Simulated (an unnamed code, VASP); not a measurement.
**One calculation of GaSe5, two programs**

```xyz
6
Lattice="4.8281 0.0000 0.0000 -2.4140 4.1812 0.0000 0.0000 0.0000 12.4900" Properties=species:S:1:pos:R:3 pbc="T T T"
Ga    0.0000    0.0000    0.0000
Se    0.0000    2.7875    6.2450
Se    2.4140    1.3937    6.2450
Se    0.0000    0.0000    6.2450
Se    0.0000    0.0000   10.2908
Se    0.0000    0.0000    2.1992
```

Alike in both runs: functional PBE; k mesh 6 × 6 × 2; occupations gaussian, width 0.1 eV; no spin polarisation.

The unnamed code relaxed the structure, and its values are those at the end. VASP's run is a single point on that final structure, the one shown.

|  | VASP | unnamed code |
| --- | --- | --- |
| version | VASP 6.6.1 | unnamed code |
| potentials or method | VASP PAW PBE potentials, release 64 (Ga_d, Se) | scalar-relativistic, plane waves, PAW |
| plane-wave cutoff (eV) | 520 | 420 |
| valence electrons in the cell | 43 | 93 |

```csv
,VASP,unnamed code,unnamed code less VASP
gap on the k mesh at the Fermi level (eV),none,none,-
pressure (GPa),-0.2,-0.2,-0.02
rms of the force components (eV/Å),0.010,0.004,-0.0066
```

A gap of «none» marks a metal or a gap that the smearing closes. VASP's potentials hold 43 valence electrons a cell and the unnamed code's 93, so a difference there can come from the potentials and not from the codes.

Cost of the runs:

|  | unnamed code | VASP |
| --- | --- | --- |
| wall time | 32 s | not given |
| run on | 1 thread | 1 core |
| processor | Arm Neoverse V2 | Intel Xeon 8259CL |
| launch command | `dft run input.yaml --threads 1 --pin off --max-ram 2560MiB --backend cpu --events-out ev --progress --plain --runs-dir out` | `mpirun -np 1 vasp_std > vasp.out` |

Each time is that of a single run on a host shared with other jobs, which can slow it. The unnamed code's time covers its whole relaxation, of 3 steps. The unnamed code was a development build. These times show the scale of the cost.
